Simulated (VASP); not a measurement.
**ZnS: relaxation of shape and atoms at fixed volume with PBE**

Crystal: ZnS.

```
Zn S
1.0
     3.80665    0.00000    0.00000
    -1.90332    3.29665    0.00000
     0.00000    0.00000    6.24164
Zn S
2 2
Direct
  0.33333 0.66667 0.00522
  0.66667 0.33333 0.50522
  0.33333 0.66667 0.37978
  0.66667 0.33333 0.87978
```

```json
{
 "Program": "VASP 6.6.1",
 "Task": "relaxation of shape and atoms at fixed volume",
 "Functional": "PBE",
 "Potentials or basis": "VASP PAW PBE potentials, release 64 (Zn, S)",
 "Cutoff": "600 eV",
 "k mesh": "12 × 12 × 6",
 "Occupations": "gaussian, width 0.02 eV",
 "Spin": "no spin polarisation",
 "Dipole correction": "no",
 "Further INCAR settings": "ALGO = Normal; EDIFF = 1e-06; IBRION = 2; EDIFFG = -0.01; NSW = 50; ISIF = 4"
}
```

```yaml
Pressure_after_relaxing: 2.4 GPa
Largest_force_after_relaxing: 0.008 eV/Å
Band_gap_on_the_k_mesh: 2.22 eV
```

Forces on the atoms (eV/Å):
```
Zn   0.000  0.000  0.008
Zn   0.000  0.000  0.008
S    0.000  0.000 -0.008
S    0.000  0.000 -0.008
```

Final structure:
```yaml
crystal:
  lattice:
    - [3.80665, 0.00000, 0.00000]
    - [-1.90332, 3.29665, 0.00000]
    - [0.00000, 0.00000, 6.24164]
  atoms:
    - { symbol: Zn, position: [0.33333, 0.66667, 0.00522] }
    - { symbol: Zn, position: [0.66667, 0.33333, 0.50522] }
    - { symbol: S, position: [0.33333, 0.66667, 0.37978] }
    - { symbol: S, position: [0.66667, 0.33333, 0.87978] }
```

Levels at points of the mesh, in eV from the valence-band top:
| k point | band 16 | band 17 | band 18 | band 19 | band 20 | band 21 |
| --- | --- | --- | --- | --- | --- | --- |
| (0.00, 0.00, 0.00) | -0.08 | 0.00 | 0.00 | 2.22 | 3.11 | 6.31 |
| (0.50, 0.00, 0.00) | -2.25 | -1.69 | -0.89 | 3.66 | 4.26 | 5.12 |
| (0.00, 0.00, 0.50) | -0.47 | -0.47 | -0.47 | 3.57 | 3.57 | 6.77 |
| (0.50, 0.00, 0.50) | -1.64 | -1.62 | -1.62 | 3.55 | 3.55 | 5.22 |

Wall time 67 s on 1 thread of Intel(R) Xeon(R) 6975P-C (Granite Rapids), on a shared host, peak memory 0.28 GiB.

Caveat: the relaxation stopped at its first step, so nothing moved. A k mesh can miss the band edges.
